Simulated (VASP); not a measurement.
# Co (P6_3/mmc) in VASP: notebook

Runs on Co. Level: PBEsol. Tasks: single point.

Everything below comes from runs of VASP 6.6.1. Logs are shortened: lines on timing, memory, paths and dates and some standing lists are left out, and cuts for length are marked.

### Step 1. The cell of the first run

It takes space group P6_3/mmc (No. 194, hexagonal). The conventional cell has a = 2.519 Å, b = 2.519 Å, c = 8.162 Å, α = 90.00°, β = 90.00°, γ = 120.00°. Co (site symmetry -3m) has 12 Co at 2.51 to 2.52 Å within 3.3 Å. Co (site symmetry -6m2) has 12 Co at 2.51 to 2.52 Å within 3.3 Å.

### Step 2. Single point, PBEsol, collinear spin, ferromagnetic start (11.21 Å³/atom)

File INCAR:

```
PREC     = Accurate       # precision mode
ENCUT    = 520            # plane-wave cutoff, eV
EDIFF    = 1E-6           # SCF threshold, eV
ISMEAR   = -1             # smearing method
SIGMA    = 0.05           # smearing width, eV
LREAL    = F              # projectors in reciprocal space
LASPH    = T              # aspherical terms in the spheres
NELM     = 150            # most SCF steps
ALGO     = Normal         # electronic algorithm
ISIF     = 2              # what is computed and relaxed
LWAVE    = F              # write WAVECAR
LCHARG   = T              # write CHGCAR
ISPIN    = 2              # spin polarisation
MAGMOM   = 1.653 1.653 1.672 1.672 # initial moments
LORBIT   = 11             # projections on sites
LMAXMIX  = 4              # l up to which the mixer works
GGA      = PS             # functional
LELF     = T              # ELF
LVHAR    = T            
NBANDS   = 30             # bands
```

File KPOINTS:

```
regular mesh
0
Gamma
  16 16 5
```

File POSCAR:

```
Co
1.0
    2.5186514650      0.0000000000      0.0000000000
   -1.2593257325      2.1812161520      0.0000000000
    0.0000000000      0.0000000000      8.1617436818
Co
4
Direct
    0.0000000000      0.0000000000      1.0000000000
    1.0000000000      1.0000000000      0.5000000000
    0.3333333333      0.6666666667      0.2500000000
    0.6666666667      0.3333333333      0.7500000000
```

Potentials or basis: VASP PAW PBE potentials, release 64 (Co).

The run is started by

```console
cat potpaw_PBE.64/Co/POTCAR > POTCAR
mpirun -np 1 vasp_std > vasp.out
```

OUTCAR:

```text
PREC = Accurate
   ENCUT = 520
   EDIFF = 1E-6
   ISMEAR = -1
   LREAL = F
   LASPH = T
   NELM = 150
   ISIF = 2
   ISPIN = 2
   LORBIT = 11
   GGA = PS

 ion  position               nearest neighbor table
   1  0.000  0.000  0.000-   3 2.51   4 2.51   4 2.51   3 2.51   4 2.51   3 2.51
   2  0.000  0.000  0.500-   3 2.51   4 2.51   4 2.51   3 2.51   4 2.51   3 2.51
   3  0.333  0.667  0.250-   1 2.51   2 2.51   1 2.51   2 2.51   1 2.51   2 2.51
   4  0.667  0.333  0.750-   1 2.51   2 2.51   1 2.51   2 2.51   1 2.51   2 2.51

  LATTYP: Found a hexagonal cell.
 ALAT       =     2.5186514650
 C/A-ratio  =     3.2405212850

  Lattice vectors:

 A1 = (   2.5186514650,   0.0000000000,   0.0000000000)
 A2 = (  -1.2593257325,   2.1812161520,   0.0000000000)
 A3 = (   0.0000000000,   0.0000000000,   8.1617436818)

Analysis of symmetry for initial positions (statically):
=====================================================================
 Subroutine PRICEL returns:
 Original cell was already a primitive cell.

 Routine SETGRP: Setting up the symmetry group for a
 hexagonal supercell.

 Subroutine GETGRP returns: Found 24 space group operations
 (whereof 12 operations were pure point group operations)
 out of a pool of 24 trial point group operations.

The static configuration has the point symmetry D_3d.
 The point group associated with its full space group is D_6h.

Analysis of symmetry for dynamics (positions and initial velocities):
=====================================================================
 Subroutine PRICEL returns:
 Original cell was already a primitive cell.

 Routine SETGRP: Setting up the symmetry group for a
 hexagonal supercell.

 Subroutine GETGRP returns: Found 24 space group operations
 (whereof 12 operations were pure point group operations)
 out of a pool of 24 trial point group operations.

The dynamic configuration has the point symmetry D_3d.
 The point group associated with its full space group is D_6h.

Analysis of structural, dynamic, and magnetic symmetry:
=====================================================================
 Subroutine PRICEL returns:
 Original cell was already a primitive cell.

 Routine SETGRP: Setting up the symmetry group for a
 hexagonal supercell.

 Subroutine GETGRP returns: Found 24 space group operations
 (whereof 12 operations were pure point group operations)
 out of a pool of 24 trial point group operations.

The overall configuration has the point symmetry D_3d.
 The point group associated with its full space group is D_6h.

 Subroutine INISYM returns: Found 24 space group operations
 (whereof 12 operations are pure point group operations),
 and found     1 'primitive' translations

----------------------------------------------------------------------------------------

                                     Primitive cell

  volume of cell :      44.8384

  direct lattice vectors                    reciprocal lattice vectors
     2.518651465  0.000000000  0.000000000     0.397037865  0.229229918  0.000000000
    -1.259325733  2.181216152  0.000000000     0.000000000  0.458459836  0.000000000
     0.000000000  0.000000000  8.161743682     0.000000000  0.000000000  0.122522838

  length of vectors
     2.518651465  2.518651465  8.161743682     0.458459836  0.458459836  0.122522838

  position of ions in fractional coordinates (direct lattice)
     0.000000000  0.000000000  0.000000000
     0.000000000  0.000000000  0.500000000
     0.333333333  0.666666667  0.250000000
     0.666666667  0.333333333  0.750000000

  ion indices of the primitive-cell ions
   primitive index   ion index
                 1           1
                 2           2
                 3           3
                 4           4

----------------------------------------------------------------------------------------

 KPOINTS: regular mesh

Automatic generation of k-mesh.
 Grid dimensions read from file:
 generate k-points for:   16   16    5

 Generating k-lattice:

  Cartesian coordinates                     Fractional coordinates (reciprocal lattice)
     0.024814867  0.014326870  0.000000000     0.062500000  0.000000000  0.000000000
     0.000000000  0.028653740  0.000000000     0.000000000  0.062500000  0.000000000
     0.000000000  0.000000000  0.024504568     0.000000000  0.000000000  0.200000000

  Length of vectors
     0.028653740  0.028653740  0.024504568

  Shift w.r.t. Gamma in fractional coordinates (k-lattice)
     0.000000000  0.000000000  0.000000000

 Subroutine IBZKPT returns following result:
 ===========================================

 Found     90 irreducible k-points:

 Following reciprocal coordinates:
            Coordinates               Weight
  0.000000  0.000000  0.000000      1.000000
  0.062500  0.000000  0.000000      6.000000
  0.125000  0.000000  0.000000      6.000000
  0.187500  0.000000  0.000000      6.000000
  0.250000  0.000000  0.000000      6.000000
  0.312500  0.000000  0.000000      6.000000
[... 16 lines left out ...]
  0.187500  0.187500  0.000000      6.000000
  0.250000  0.187500  0.000000     12.000000
 [... further k-points ...]
   k-points           NKPTS =     90   k-points in BZ     NKDIM =     90   number of bands    NBANDS=     30
   number of dos      NEDOS =    301   number of ions     NIONS =      4
   total plane-waves  NPLWV =  25600
   dimension x,y,z NGX =    20 NGY =   20 NGZ =   64
   dimension x,y,z NGXF=    40 NGYF=   40 NGZF=  128
   ions per type =               4
   NGX,Y,Z   is equivalent  to a cutoff of  13.20, 13.20, 13.04 a.u.
   NGXF,Y,Z  is equivalent  to a cutoff of  26.40, 26.40, 26.07 a.u.
 SYSTEM =  unknown system
   PREC   = accura    normal or accurate (medium, high low for compatibility)
   ISTART =      0    job   : 0-new  1-cont  2-samecut
   ICHARG =      2    charge: 1-file 2-atom 10-const
   ISPIN  =      2    spin polarized calculation?
   LNONCOLLINEAR =      F non collinear calculations
   LSORBIT =      F    spin-orbit coupling
   LASPH  =      T    aspherical Exc in radial PAW
   ENCUT  =  520.0 eV  38.22 Ry    6.18 a.u.   4.68  4.68 15.18*2*pi/ulx,y,z
   NELM   =    150;   NELMIN=  2; NELMDL= -5     # of ELM steps
   EDIFF  = 0.1E-05   stopping-criterion for ELM
   LREAL  =      F    real-space projection
   EDIFFG = 0.1E-04   stopping-criterion for IOM
   NSW    =      0    number of steps for IOM
   IBRION =     -1    ionic relax: 0-MD 1-quasi-New 2-CG
   NFREE  =      0    steps in history (QN), initial steepest desc. (CG)
   ISIF   =      2    stress and relaxation
   ISYM   =      2    0-nonsym 1-usesym 2-fastsym
   POTIM  = 0.5000    time-step for ionic-motion
   TEBEG  =    0.0;   TEEND  =   0.0 temperature during run
   PSTRESS=    0.0 pullay stress
   NELECT =      36.0000    total number of electrons
   NUPDOWN=      -1.0000    fix difference up-down
   EMIN   =  10.00;   EMAX   =-10.00  energy-range for DOS
   EFERMI =   0.00;   METHOD = LEGACY
   ISMEAR =    -1;   SIGMA  =   0.05  broadening in eV -4-tet -1-fermi 0-gaus
   EFERMI_NEDOS =   21; number of points for ismear=-14 and -15
   IALGO  =     38    algorithm
   IMIX   =      4    mixing-type and parameters
     AMIX     =   0.40;   BMIX     =  1.00
     AMIX_MAG =   1.60;   BMIX_MAG =  1.00
  volume/ion in A,a.u.               =      11.21        75.65
  Fermi-wavevector in a.u.,A,eV,Ry     =   1.521572  2.875354 31.499942  2.315180
  Thomas-Fermi vector in A             =   2.630269
   LORBIT       =     11    0 simple, 1 ext, 2 COOP (PROOUT), +10 PAW based schemes
   GGA     = PS    functional components
   LHFCALC =     F    Hartree Fock is set to
   AEXX    =    0.0000 exact exchange contribution
   IVDW    =     0    specifies the selected vdW correction
   LEPSILON=     F    determine dielectric tensor
   LRPA    =     F    only Hartree local field effects (RPA)
 spin polarized calculation
  energy-cutoff  :      520.00
  volume of cell :       44.84
 maximum number of plane-waves:      1224
 NGX is ok and might be reduce to    20

 number of electron      36.0000017 magnetization       6.5509886

 Free energy of the ion-electron system (eV)
  ---------------------------------------------------
  ext. energy  EPLUGINS =         0.00000000
  ---------------------------------------------------
  free energy    TOTEN  =       -30.74504655 eV

  energy without entropy =      -30.71121117  energy(sigma->0) =      -30.72812886

 E-fermi :   9.6796     XC(G=0): -13.3871

 val. band max:        9.6765090351   @ k =   0.1875   0.1250   0.4000
 cond. band min:       9.6837359552   @ k =   0.3125   0.0625   0.0000
 fundamental gap:      0.0072269201
 Fermi energy:         9.6796236056

 spin component 1

 k-point     1 :       0.0000    0.0000    0.0000
  band No.  band energies     occupation
      1       0.8342      1.00000
      2       3.0199      1.00000
      3       3.0391      1.00000
      4       4.6275      1.00000
      5       6.7443      1.00000
      6       6.7731      1.00000
[... 22 lines left out ...]
     29      31.6975      0.00000
     30      32.5414      0.00000

 k-point     2 :       0.0625    0.0000    0.0000
  band No.  band energies     occupation
      1       0.9683      1.00000
      2       3.1355      1.00000
      3       3.1546      1.00000
      4       4.7112      1.00000
      5       6.6480      1.00000
      6       6.7167      1.00000
[... 718 lines left out ...]
 k-point    24 :       0.2500    0.1875    0.0000
  band No.  band energies     occupation
      1       4.7272      1.00000
      2       5.1174      1.00000
      3       5.1864      1.00000
      4       5.6546      1.00000
      5       5.7169      1.00000
      6       5.9963      1.00000
[... 22 lines left out ...]
     29      21.0967      0.00000
     30      22.6195      0.00000

 [... further k-points ...]

 spin component 2

 k-point     1 :       0.0000    0.0000    0.0000
  band No.  band energies     occupation
      1       0.8931      1.00000
      2       3.1524      1.00000
      3       3.1575      1.00000
      4       5.5814      1.00000
      5       8.1138      1.00000
      6       8.1661      1.00000
[... 22 lines left out ...]
     29      31.4870      0.00000
     30      32.3746      0.00000

 k-point     2 :       0.0625    0.0000    0.0000
  band No.  band energies     occupation
      1       1.0277      1.00000
      2       3.2707      1.00000
      3       3.2759      1.00000
      4       5.6762      1.00000
      5       8.0367      1.00000
      6       8.1313      1.00000
[... 718 lines left out ...]
 k-point    24 :       0.2500    0.1875    0.0000
  band No.  band energies     occupation
      1       5.0450      1.00000
      2       5.9921      1.00000
      3       5.9991      1.00000
      4       6.9004      1.00000
      5       6.9898      1.00000
      6       7.2566      1.00000
[... 22 lines left out ...]
     29      21.6493      0.00000
     30      23.1117      0.00000

 [... further k-points ...]

------------------------ aborting loop because EDIFF is reached ----------------------------------------

  FORCE on cell =-STRESS in cart. coord.  units (eV):
  Direction    XX          YY          ZZ          XY          YZ          ZX
  --------------------------------------------------------------------------------------
  -------------------------------------------------------------------------------------
  Total       -4.4528506     -4.4528506     -4.4836879     -0.0000000      0.0000000      0.0000000
  in kB     -159.1105506   -159.1105506   -160.2124374     -0.0000000      0.0000000      0.0000000
  external PRESSURE =    -159.4778462 kB  Pullay stress =       0.0000000 kB

 VOLUME and BASIS-vectors are now :
 -----------------------------------------------------------------------------
  energy-cutoff  :      520.00
  volume of cell :       44.84
      direct lattice vectors                 reciprocal lattice vectors
     2.518651465  0.000000000  0.000000000     0.397037865  0.229229918  0.000000000
    -1.259325733  2.181216152  0.000000000     0.000000000  0.458459836  0.000000000
     0.000000000  0.000000000  8.161743682     0.000000000  0.000000000  0.122522838

 POSITION                                       TOTAL-FORCE (eV/Angst)
 -----------------------------------------------------------------------------------
      0.00000      0.00000      0.00000         0.000000      0.000000      0.000000
      0.00000      0.00000      4.08087         0.000000      0.000000      0.000000
     -0.00000      1.45414      2.04044        -0.000000      0.000000      0.000000
      1.25933      0.72707      6.12131         0.000000     -0.000000     -0.000000
 -----------------------------------------------------------------------------------
    total drift:                                0.000000     -0.000000      0.000000

  FREE ENERGIE OF THE ION-ELECTRON SYSTEM (eV)
  ---------------------------------------------------
  free  energy   TOTEN  =       -30.7450465515 eV

  energy  without entropy=      -30.7112111688  energy(sigma->0) =      -30.72812886

 total charge

# of ion       s       p       d       tot
------------------------------------------
    1        0.477   0.497   7.237   8.210
    2        0.477   0.497   7.237   8.210
    3        0.476   0.499   7.230   8.206
    4        0.476   0.499   7.230   8.206
--------------------------------------------------
tot          1.906   1.992  28.934  32.833

 magnetization (x)

# of ion       s       p       d       tot
------------------------------------------
    1       -0.014  -0.048   1.711   1.649
    2       -0.014  -0.048   1.711   1.649
    3       -0.014  -0.049   1.729   1.667
    4       -0.014  -0.049   1.729   1.667
--------------------------------------------------
tot         -0.055  -0.194   6.881   6.632
```

Run time: 2.1 min. Hardware: 1 thread of Intel Xeon 6975P-C (Granite Rapids), shared host; peak memory 0.28 GiB.

What came out:

| Item | Value |
| --- | --- |
| Free energy | -30.7450 eV |
| Pressure | -15.9 GPa |
| Net moment | 6.55 μB per cell |
| Site moments | Co +1.65, +1.67 (each value once) μB |
| Valence electrons inside the program's atomic spheres | Co 8.21 |

Stress tensor (GPa, compression positive):
```
-15.91   0.00   0.00
  0.00 -15.91   0.00
  0.00   0.00 -16.02
```

Caveat: the cell stands under tension; the PAW data sets were made with another functional, which shifts forces and pressure a little.

(Continued in part 2 of 2.)
